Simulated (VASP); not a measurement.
# TlCl: single point with PBEsol

TlCl:

```xyz
2
Lattice="3.8594 0.0000 0.0000 0.0000 3.8594 0.0000 0.0000 0.0000 3.8594" Properties=species:S:1:pos:R:3 pbc="T T T"
Tl    0.0000    0.0000    0.0000
Cl    1.9297    1.9297    1.9297
```

This cell differs from its parent crystal: volume scaled by 1.02.

- Program: VASP 6.6.1
- Task: single point
- Functional: PBEsol
- Potentials or basis: VASP PAW PBE potentials, release 64 (Tl_d, Cl)
- Cutoff: 500 eV
- k mesh: 7 × 7 × 7
- Occupations: fermi-dirac, width 0.05 eV
- Spin: no spin polarisation

```
Pressure               : -1.8 GPa
Band gap on the k mesh : 2.45 eV, direct
```

Levels at points of the mesh, in eV from the valence-band top:
| k point | band 6 | band 7 | band 8 | band 9 | band 10 | band 11 | band 12 | band 13 | band 14 | band 15 |
| --- | --- | --- | --- | --- | --- | --- | --- | --- | --- | --- |
| (0.00, 0.00, 0.00) | -9.45 | -4.41 | -1.28 | -1.28 | -1.28 | 7.85 | 7.85 | 7.85 | 7.89 | 7.89 |

Wall time 11 s on 1 thread of AMD EPYC 7R13, with other jobs on the host, peak memory 0.16 GiB.

Caveat: the PAW data sets were made with another functional, which shifts forces and pressure a little; spin-orbit coupling is left out, which moves the levels of the heavy elements. A k mesh can miss the band edges.
